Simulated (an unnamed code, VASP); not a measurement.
One calculation of AgP4, two programs

```
Ag P
1.0
     5.41322    0.00000    0.00000
     2.70661   -5.67456    0.00000
     2.09022    0.00000   -5.54918
Ag P
2 8
Cartesian
  4.2743 -4.7503 -4.1619
  5.9358 -0.9243 -1.3873
  4.9220 -4.7171 -1.6987
  6.9496 -4.7171 -1.0759
  5.2881 -0.9574 -3.8505
  3.2605 -0.9574 -4.4732
  5.9389 -2.9333 -4.4781
  8.0229 -2.9333 -3.8457
  4.2712 -2.7413 -1.0711
  2.1872 -2.7413 -1.7035
```

Alike in both runs: functional PBE; k mesh 4 × 4 × 3; no spin polarisation.

The unnamed code relaxed the structure, and its values are those at the end. VASP's run is a single point on that final structure, the one shown.

```csv
,VASP,unnamed code
version,VASP 6.6.1,unnamed code
potentials or method,"VASP PAW PBE potentials, release 64 (Ag_sv_GW, P)",PAW plane waves
plane-wave cutoff (eV),630,420
occupations,"fermi-dirac, width 0.1 eV",fermi-dirac
valence electrons in the cell,78,78
```

The unnamed code gave:

* pressure (GPa): 11.4
* rms of the force components (eV/Å): 0.001

Q: Which values does VASP return?

A: Pressure (GPa): 11.1; rms of the force components (eV/Å): 0.030.

The unnamed code's warnings: stress scf threshold loose.

The k mesh is coarse, so the values compare programs but aren't converged.

How long it took:

- unnamed code: 164 s of wall time on 2 threads of an Arm Neoverse N1, started by `dft run input.yaml --threads 2 --pin off --max-ram 2560MiB --backend cpu --events-out ev --progress --plain --runs-dir out`.

Each run was timed once on a host shared with other jobs, which can slow it. The unnamed code's time covers its whole relaxation, of 7 steps. The unnamed code was a development build. These times show the scale of the cost.
